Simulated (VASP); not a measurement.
# Si3N4 (P6_3/m) in VASP: further runs

Aim: see how the results for Si3N4 move with the level of theory and the settings. Levels: PBE, r2SCAN. Tasks: electric field gradients.

Program: VASP 6.6.1. These are calculated values, not measurements. Logs are shortened: lines on timing, memory, paths and dates and some standing lists are left out, and cuts for length are marked.

## Step 1: The cell of the first run

It takes space group P6_3/m (No. 176, hexagonal). Conventional cell: a = 7.602 Å, b = 7.602 Å, c = 2.906 Å, α = 90.00°, β = 90.00°, γ = 120.00°. Within 2.3 Å of Si (site symmetry m) lie 4 N at 1.73 to 1.74 Å. N (site symmetry m) has 3 Si at 1.74 Å within 2.3 Å. Within 2.3 Å of N (site symmetry -6) lie 3 Si at 1.73 Å.

## Step 2: Electric field gradients, PBE

The input, INCAR:

```
PREC = Accurate
ENCUT = 520
EDIFF = 1E-8
ISMEAR = -1
SIGMA = 0.02
LREAL = F
LASPH = T
NELM = 80
ALGO = Normal
ISIF = 2
LWAVE = F
LCHARG = F
GGA = PE
LEFG = T
NBANDS = 45
```

The input, KPOINTS:

```
regular mesh
0
Gamma
  4 4 10
```

The input, POSCAR:

```
Si3N4
1.0
    7.6015000000      0.0000000000      0.0000000000
   -3.8007500000      6.5830921069      0.0000000000
    0.0000000000      0.0000000000      2.9061000000
Si N
6 8
Direct
    0.7684770000      0.1745690000      0.2500000000
    0.5939080000      0.7684770000      0.7500000000
    0.8254310000      0.5939080000      0.2500000000
    0.2315230000      0.8254310000      0.7500000000
    0.4060920000      0.2315230000      0.2500000000
    0.1745690000      0.4060920000      0.7500000000
    0.0304900000      0.3302600000      0.2500000000
    0.7002300000      0.0304900000      0.7500000000
    0.6697400000      0.7002300000      0.2500000000
    0.9695100000      0.6697400000      0.7500000000
    0.2997700000      0.9695100000      0.2500000000
    0.3302600000      0.2997700000      0.7500000000
    0.6666666667      0.3333333333      0.2500000000
    0.3333333333      0.6666666667      0.7500000000
```

Potentials or basis: VASP PAW PBE potentials, release 64 (Si, N).

Launch:

```console
$ cat potpaw_PBE.64/Si/POTCAR potpaw_PBE.64/N/POTCAR > POTCAR
$ mpirun -np 1 vasp_std > vasp.out
```

OUTCAR:

```text
PREC = Accurate
   ENCUT = 520
   EDIFF = 1E-8
   ISMEAR = -1
   LREAL = F
   LASPH = T
   NELM = 80
   ISIF = 2
   GGA = PE

 ion  position               nearest neighbor table
   1  0.768  0.175  0.250-  13 1.73   7 1.74   8 1.74   8 1.74   5 2.99   3 2.99   6 3.05   6 3.05
                             2 3.05   2 3.05
   2  0.594  0.768  0.750-  14 1.73   8 1.74   9 1.74   9 1.74   4 2.99   6 2.99   3 3.05   3 3.05
                             1 3.05   1 3.05
   3  0.825  0.594  0.250-  13 1.73   9 1.74  10 1.74  10 1.74   5 2.99   1 2.99   2 3.05   2 3.05
                             4 3.05   4 3.05
   4  0.232  0.825  0.750-  14 1.73  10 1.74  11 1.74  11 1.74   2 2.99   6 2.99   3 3.05   3 3.05
                             5 3.05   5 3.05
   5  0.406  0.232  0.250-  13 1.73  11 1.74  12 1.74  12 1.74   1 2.99   3 2.99   6 3.05   6 3.05
                             4 3.05   4 3.05
   6  0.175  0.406  0.750-  14 1.73  12 1.74   7 1.74   7 1.74   2 2.99   4 2.99   5 3.05   5 3.05
                             1 3.05   1 3.05
   7  0.030  0.330  0.250-   1 1.74   6 1.74   6 1.74
   8  0.700  0.030  0.750-   2 1.74   1 1.74   1 1.74
   9  0.670  0.700  0.250-   3 1.74   2 1.74   2 1.74
  10  0.970  0.670  0.750-   4 1.74   3 1.74   3 1.74
  11  0.300  0.970  0.250-   5 1.74   4 1.74   4 1.74
  12  0.330  0.300  0.750-   6 1.74   5 1.74   5 1.74
  13  0.667  0.333  0.250-   1 1.73   3 1.73   5 1.73
  14  0.333  0.667  0.750-   4 1.73   6 1.73   2 1.73

  LATTYP: Found a hexagonal cell.
 ALAT       =     7.6015000000
 C/A-ratio  =     0.3823061238

  Lattice vectors:

 A1 = (   7.6015000000,   0.0000000000,   0.0000000000)
 A2 = (  -3.8007500000,   6.5830921069,   0.0000000000)
 A3 = (   0.0000000000,   0.0000000000,   2.9061000000)

Analysis of symmetry for initial positions (statically):
=====================================================================
 Subroutine PRICEL returns:
 Original cell was already a primitive cell.

 Routine SETGRP: Setting up the symmetry group for a
 hexagonal supercell.

 Subroutine GETGRP returns: Found 12 space group operations
 (whereof  6 operations were pure point group operations)
 out of a pool of 24 trial point group operations.

The static configuration has the point symmetry S_6 .
 The point group associated with its full space group is C_6h.

Analysis of symmetry for dynamics (positions and initial velocities):
=====================================================================
 Subroutine PRICEL returns:
 Original cell was already a primitive cell.

[... 1337 lines left out ...]
      1.59380      5.05895      2.17957        -0.007543     -0.020158      0.000000
      4.01722      3.90975      0.72652         0.013685     -0.016611     -0.000000
     -1.37733      5.43389      2.17957         0.021229      0.003546     -0.000000
      2.20695      1.52414      0.72652         0.007543      0.020158     -0.000000
     -0.21647      2.67334      2.17957        -0.013685      0.016611     -0.000000
     -1.02347      2.17413      0.72652        -0.013825     -0.042466      0.000000
      5.20691      0.20072      2.17957         0.029864     -0.033206      0.000000
      2.42963      4.60968      0.72652         0.043689      0.009260      0.000000
      4.82422      4.40896      2.17957         0.013825      0.042466     -0.000000
     -1.40616      6.38237      0.72652        -0.029864      0.033206     -0.000000
      1.37112      1.97341      2.17957        -0.043689     -0.009260     -0.000000
      3.80075      2.19436      0.72652         0.000000      0.000000      0.000000
     -0.00000      4.38873      2.17957        -0.000000      0.000000      0.000000
 -----------------------------------------------------------------------------------
    total drift:                                0.000000     -0.000000      0.000000

  FREE ENERGIE OF THE ION-ELECTRON SYSTEM (eV)
  ---------------------------------------------------
  free  energy   TOTEN  =      -114.4874556207 eV

  energy  without entropy=     -114.4874556207  energy(sigma->0) =     -114.48745562

 Electric field gradients (V/A^2)
---------------------------------------------------------------------
 ion       V_xx      V_yy      V_zz      V_xy      V_xz      V_yz
---------------------------------------------------------------------
   1      -0.462     4.235    -3.774     7.275     0.000     0.000
   2      -3.239     7.013    -3.774    -5.672    -0.000     0.000
   3       9.362    -5.588    -3.774    -1.604     0.000     0.000
   4      -0.462     4.235    -3.774     7.275    -0.000     0.000
   5      -3.239     7.013    -3.774    -5.672    -0.000    -0.000
   6       9.362    -5.588    -3.774    -1.604     0.000    -0.000
   7       2.478   -27.964    25.486    30.242     0.000     0.000
   8     -46.543    21.058    25.485    -1.939     0.000    -0.000
   9       5.837   -31.322    25.485   -28.303    -0.000    -0.000
  10       2.478   -27.964    25.486    30.242    -0.000     0.000
  11     -46.543    21.058    25.485    -1.939     0.000    -0.000
  12       5.837   -31.322    25.485   -28.303     0.000    -0.000
  13      23.057    23.058   -46.115     0.001    -0.000    -0.000
  14      23.057    23.058   -46.115     0.001     0.000     0.000
---------------------------------------------------------------------

 Electric field gradients after diagonalization (V/A^2)
 (convention: |V_zz| > |V_xx| > |V_yy|)
----------------------------------------------------------------------
 ion       V_xx      V_yy      V_zz     asymmetry (V_yy - V_xx)/ V_zz
----------------------------------------------------------------------
   1      -5.758    -3.774     9.531       0.208
   2      -5.758    -3.774     9.532       0.208
   3      -5.758    -3.774     9.532       0.208
   4      -5.758    -3.774     9.531       0.208
   5      -5.758    -3.774     9.532       0.208
   6      -5.758    -3.774     9.532       0.208
   7      25.486    21.114   -46.599       0.094
   8      25.485    21.114   -46.599       0.094
   9      25.485    21.114   -46.599       0.094
  10      25.486    21.114   -46.599       0.094
  11      25.485    21.114   -46.599       0.094
  12      25.485    21.114   -46.599       0.094
  13      23.058    23.057   -46.115       0.000
  14      23.058    23.057   -46.115       0.000
----------------------------------------------------------------------

           NMR quadrupolar parameters

 Cq : quadrupolar parameter    Cq=e*Q*V_zz/h
 eta: asymmetry parameters     (V_yy - V_xx)/ V_zz
 Q  : nuclear electric quadrupole moment in mb (millibarn)
----------------------------------------------------------------------
 ion       Cq(MHz)       eta       Q (mb)
----------------------------------------------------------------------
   1       0.023       0.208       1.000
   2       0.023       0.208       1.000
   3       0.023       0.208       1.000
   4       0.023       0.208       1.000
   5       0.023       0.208       1.000
   6       0.023       0.208       1.000
   7      -0.113       0.094       1.000
   8      -0.113       0.094       1.000
   9      -0.113       0.094       1.000
  10      -0.113       0.094       1.000
  11      -0.113       0.094       1.000
  12      -0.113       0.094       1.000
  13      -0.112       0.000       1.000
  14      -0.112       0.000       1.000
----------------------------------------------------------------------
```

stdout:

```text
POSCAR found type information on POSCAR SiN
 POSCAR found :  2 types and      14 ions
 scaLAPACK will be used
 LDA part: xc-table for (Slater+PW92), standard interpolation
 POSCAR, INCAR and KPOINTS ok, starting setup
 FFT: planning ... GRIDC
 FFT: planning ... GRID_SOFT
 FFT: planning ... GRID
 WAVECAR not read
 entering main loop
ion   1

ion   2

ion   3

ion   4

ion   5

ion   6

ion   7

ion   8

ion   9

ion  10

ion  11

ion  12

ion  13

ion  14
```

Run time: 2.3 min. Hardware: 1 thread of Intel Xeon Platinum 8488C (Sapphire Rapids), shared host; peak memory 0.32 GiB.

What came out:

| Quantity | Value |
| --- | --- |
| Free energy | -114.4875 eV |
| Pressure | 5.5 GPa |
| Largest force | 0.045 eV/Å |
| Band gap on the k mesh | 4.32 eV (least direct gap 4.52 eV) |
| Largest electric field gradient by atom | Si +9.5; N -46.6, -46.1 (each value once) V/Å² |

Forces on the atoms (eV/Å):
```
Si  -0.021 -0.004  0.000
Si  -0.008 -0.020  0.000
Si   0.014 -0.017  0.000
Si   0.021  0.004  0.000
Si   0.008  0.020  0.000
Si  -0.014  0.017  0.000
N   -0.014 -0.042  0.000
N    0.030 -0.033  0.000
N    0.044  0.009  0.000
N    0.014  0.042  0.000
N   -0.030  0.033  0.000
N   -0.044 -0.009  0.000
N    0.000  0.000  0.000
N    0.000  0.000  0.000
```

Levels at points of the mesh, in eV from the valence-band top:
| k point | band 28 | band 29 | band 30 | band 31 | band 32 | band 33 | band 34 | band 35 | band 36 | band 37 |
| --- | --- | --- | --- | --- | --- | --- | --- | --- | --- | --- |
| (0.00, 0.00, 0.00) | -1.29 | -1.29 | -0.46 | -0.39 | -0.19 | 4.32 | 4.77 | 4.90 | 4.90 | 5.23 |
| (0.50, 0.00, 0.00) | -1.69 | -1.35 | -0.78 | -0.33 | -0.25 | 4.63 | 4.72 | 4.88 | 5.30 | 5.81 |
| (0.00, 0.00, 0.50) | -1.63 | -1.63 | -1.63 | -1.34 | -1.34 | 4.73 | 4.73 | 4.73 | 4.73 | 7.32 |
| (0.50, 0.00, 0.50) | -1.89 | -1.51 | -1.51 | -1.05 | -1.05 | 4.81 | 4.81 | 5.87 | 5.87 | 6.23 |

Electric field gradients, principal values (V/Å²):
| atom | least | middle | greatest (by size) |
| --- | --- | --- | --- |
| 1 Si | -3.774 | -5.758 | 9.531 |
| 2 Si | -3.774 | -5.758 | 9.532 |
| 3 Si | -3.774 | -5.758 | 9.532 |
| 4 Si | -3.774 | -5.758 | 9.531 |
| 5 Si | -3.774 | -5.758 | 9.532 |
| 6 Si | -3.774 | -5.758 | 9.532 |
| 7 N | 21.114 | 25.486 | -46.599 |
| 8 N | 21.114 | 25.485 | -46.599 |
| 9 N | 21.114 | 25.485 | -46.599 |
| 10 N | 21.114 | 25.486 | -46.599 |
| 11 N | 21.114 | 25.485 | -46.599 |
| 12 N | 21.114 | 25.485 | -46.599 |
| 13 N | 23.057 | 23.058 | -46.115 |
| 14 N | 23.057 | 23.058 | -46.115 |

Caveat: the cell stands under pressure; without QUAD_EFG the Cq values of the log hold for a quadrupole moment of 1 mb, not for the nuclei. A k mesh can miss the band edges.

## Step 3: Electric field gradients, r2SCAN

The input, POSCAR:

```
Si3N4
1.0
    7.6015000000      0.0000000000      0.0000000000
   -3.8007500000      6.5830921069      0.0000000000
    0.0000000000      0.0000000000      2.9061000000
Si N
6 8
Direct
    0.7679661370      0.1740793661      0.2500000000
    0.5938867710      0.7679661370      0.7500000000
    0.8259206339      0.5938867710      0.2500000000
    0.2320338630      0.8259206339      0.7500000000
    0.4061132290      0.2320338630      0.2500000000
    0.1740793661      0.4061132290      0.7500000000
    0.0299499402      0.3298830990      0.2500000000
    0.7000668412      0.0299499402      0.7500000000
    0.6701169010      0.7000668412      0.2500000000
    0.9700500598      0.6701169010      0.7500000000
    0.2999331588      0.9700500598      0.2500000000
    0.3298830990      0.2999331588      0.7500000000
    0.6666666667      0.3333333333      0.2500000000
    0.3333333333      0.6666666667      0.7500000000
```

The input, INCAR.step1:

```
SYSTEM = Si3N4
PREC = Accurate ; ENCUT = 520
ISMEAR = -1 ; SIGMA = 0.02
LREAL = .FALSE. ; LASPH = .TRUE.
NELM = 80 ; NBANDS = 45
GGA = PE ; ALGO = Normal
EDIFF = 1E-4 ; LWAVE = .TRUE.
LCHARG = .FALSE.
```

The input, INCAR.step2:

```
SYSTEM = Si3N4
PREC = Accurate ; ENCUT = 520
EDIFF = 1E-8 ; ISMEAR = -1
SIGMA = 0.02 ; LREAL = .FALSE.
LASPH = .TRUE. ; NELM = 80
ALGO = Normal ; ISIF = 2
LWAVE = .FALSE. ; LCHARG = .FALSE.
METAGGA = R2SCAN ; LMIXTAU = .TRUE.
LEFG = .TRUE. ; NBANDS = 45
ISTART = 1
```

The input, KPOINTS:

```
Automatic mesh
0
G
  4 4 10
  0 0 0
```

Potentials or basis: VASP PAW PBE potentials, release 64 (Si, N).

Launch:

```console
$ cat potpaw_PBE.64/Si/POTCAR potpaw_PBE.64/N/POTCAR > POTCAR
$ cp INCAR.step1 INCAR
$ mpirun -np 1 vasp_std > vasp.out
$ cp INCAR.step2 INCAR
$ mpirun -np 1 vasp_std > vasp.out
```

OUTCAR:

```text
SYSTEM = Si3N4
   PREC = Accurate
   ENCUT = 520
   EDIFF = 1E-8
   ISMEAR = -1
   LREAL = .FALSE.
   LASPH = .TRUE.
   NELM = 80
   ISIF = 2
   METAGGA = R2SCAN
   ISTART = 1

 ion  position               nearest neighbor table
   1  0.768  0.174  0.250-  13 1.73   7 1.73   8 1.74   8 1.74   5 3.00   3 3.00   6 3.05   6 3.05
                             2 3.05   2 3.05
   2  0.594  0.768  0.750-  14 1.73   8 1.73   9 1.74   9 1.74   4 3.00   6 3.00   3 3.05   3 3.05
                             1 3.05   1 3.05
   3  0.826  0.594  0.250-  13 1.73   9 1.73  10 1.74  10 1.74   5 3.00   1 3.00   2 3.05   2 3.05
                             4 3.05   4 3.05
   4  0.232  0.826  0.750-  14 1.73  10 1.73  11 1.74  11 1.74   2 3.00   6 3.00   3 3.05   3 3.05
                             5 3.05   5 3.05
   5  0.406  0.232  0.250-  13 1.73  11 1.73  12 1.74  12 1.74   1 3.00   3 3.00   6 3.05   6 3.05
                             4 3.05   4 3.05
   6  0.174  0.406  0.750-  14 1.73  12 1.73   7 1.74   7 1.74   2 3.00   4 3.00   5 3.05   5 3.05
                             1 3.05   1 3.05
[... 1428 lines left out ...]
   6      -5.625    -3.947     9.572       0.175
   7      25.537    20.527   -46.065       0.109
   8      25.537    20.528   -46.065       0.109
   9      25.537    20.528   -46.065       0.109
  10      25.537    20.527   -46.065       0.109
  11      25.537    20.528   -46.065       0.109
  12      25.537    20.528   -46.065       0.109
  13      23.173    23.172   -46.344       0.000
  14      23.173    23.172   -46.344       0.000
----------------------------------------------------------------------

           NMR quadrupolar parameters

 Cq : quadrupolar parameter    Cq=e*Q*V_zz/h
 eta: asymmetry parameters     (V_yy - V_xx)/ V_zz
 Q  : nuclear electric quadrupole moment in mb (millibarn)
----------------------------------------------------------------------
 ion       Cq(MHz)       eta       Q (mb)
----------------------------------------------------------------------
   1       0.023       0.175       1.000
   2       0.023       0.175       1.000
   3       0.023       0.175       1.000
   4       0.023       0.175       1.000
   5       0.023       0.175       1.000
   6       0.023       0.175       1.000
   7      -0.111       0.109       1.000
   8      -0.111       0.109       1.000
   9      -0.111       0.109       1.000
  10      -0.111       0.109       1.000
  11      -0.111       0.109       1.000
  12      -0.111       0.109       1.000
  13      -0.112       0.000       1.000
  14      -0.112       0.000       1.000
----------------------------------------------------------------------
```

OUTCAR.step1:

```text
SYSTEM = Si3N4
   PREC = Accurate
   ENCUT = 520
   ISMEAR = -1
   LREAL = .FALSE.
   LASPH = .TRUE.
[... 1403 lines left out ...]
      1.36764      1.97449      2.17957        -0.008453     -0.005336      0.000000
      3.80075      2.19436      0.72652        -0.000000      0.000000      0.000000
     -0.00000      4.38873      2.17957        -0.000000      0.000000     -0.000000
 -----------------------------------------------------------------------------------
    total drift:                               -0.000001      0.000000     -0.000000

  FREE ENERGIE OF THE ION-ELECTRON SYSTEM (eV)
  ---------------------------------------------------
  free  energy   TOTEN  =      -114.4882401928 eV

  energy  without entropy=     -114.4882401928  energy(sigma->0) =     -114.48824019
```

OSZICAR.step1:

```text
N       E                     dE             d eps       ncg     rms          rms(c)
DAV:   1     0.283517616031E+03    0.28352E+03   -0.31788E+04  2160   0.132E+03
DAV:   2    -0.108239503595E+03   -0.39176E+03   -0.37175E+03  2764   0.280E+02
DAV:   3    -0.130940321538E+03   -0.22701E+02   -0.22548E+02  2744   0.707E+01
DAV:   4    -0.131291406959E+03   -0.35109E+00   -0.34999E+00  2728   0.946E+00
DAV:   5    -0.131300264691E+03   -0.88577E-02   -0.88469E-02  2656   0.143E+00    0.296E+01
DAV:   6    -0.114623730151E+03    0.16677E+02   -0.58708E+01  2611   0.309E+01    0.132E+01
DAV:   7    -0.114532852807E+03    0.90877E-01   -0.31236E+00  2744   0.729E+00    0.631E+00
DAV:   8    -0.114486394525E+03    0.46458E-01   -0.17172E-01  2603   0.201E+00    0.217E+00
DAV:   9    -0.114485569836E+03    0.82469E-03   -0.38945E-02  2728   0.103E+00    0.309E-01
DAV:  10    -0.114487469662E+03   -0.18998E-02   -0.38436E-03  2496   0.274E-01    0.176E-01
DAV:  11    -0.114488203689E+03   -0.73403E-03   -0.94195E-04  2456   0.157E-01    0.279E-02
DAV:  12    -0.114488240193E+03   -0.36504E-04   -0.47886E-05  1904   0.399E-02
   1 F= -.11448824E+03 E0= -.11448824E+03  d E =-.139258E-11
```

Wall time 7.1 min (1 thread of Intel Xeon Platinum 8488C (Sapphire Rapids), shared host); peak memory 0.37 GiB.

Results:

```yaml
Free_energy: -144.1636 eV
Pressure: -0.1 GPa
Largest_force: 0.036 eV/Å
Band_gap_on_the_k_mesh: 4.99 eV (least direct gap 5.19 eV)
Largest_electric_field_gradient_by_atom: Si +9.6; N -46.1, -46.3 (each value once) V/Å²
```

Forces on the atoms (eV/Å):
```
Si   0.019  0.030  0.000
Si  -0.017  0.032  0.000
Si  -0.036  0.001  0.000
Si  -0.019 -0.030  0.000
Si   0.017 -0.032  0.000
Si   0.036 -0.001  0.000
N    0.029  0.016  0.000
N    0.000  0.034  0.000
N   -0.029  0.017  0.000
N   -0.029 -0.016  0.000
N    0.000 -0.034  0.000
N    0.029 -0.017  0.000
N    0.000  0.000  0.000
N    0.000  0.000  0.000
```

Electric field gradients, principal values (V/Å²):
```
atom   least  middle  greatest (by size)
1 Si  -3.946  -5.625               9.572
2 Si  -3.946  -5.625               9.572
3 Si  -3.947  -5.625               9.572
4 Si  -3.946  -5.625               9.572
5 Si  -3.946  -5.625               9.572
6 Si  -3.947  -5.625               9.572
 7 N  20.527  25.537             -46.065
 8 N  20.528  25.537             -46.065
 9 N  20.528  25.537             -46.065
10 N  20.527  25.537             -46.065
11 N  20.528  25.537             -46.065
12 N  20.528  25.537             -46.065
13 N  23.172  23.173             -46.344
14 N  23.172  23.173             -46.344
```

Caveat: without QUAD_EFG the Cq values of the log hold for a quadrupole moment of 1 mb, not for the nuclei; the PAW data sets were made with another functional, which shifts forces and pressure a little. A k mesh can miss the band edges.
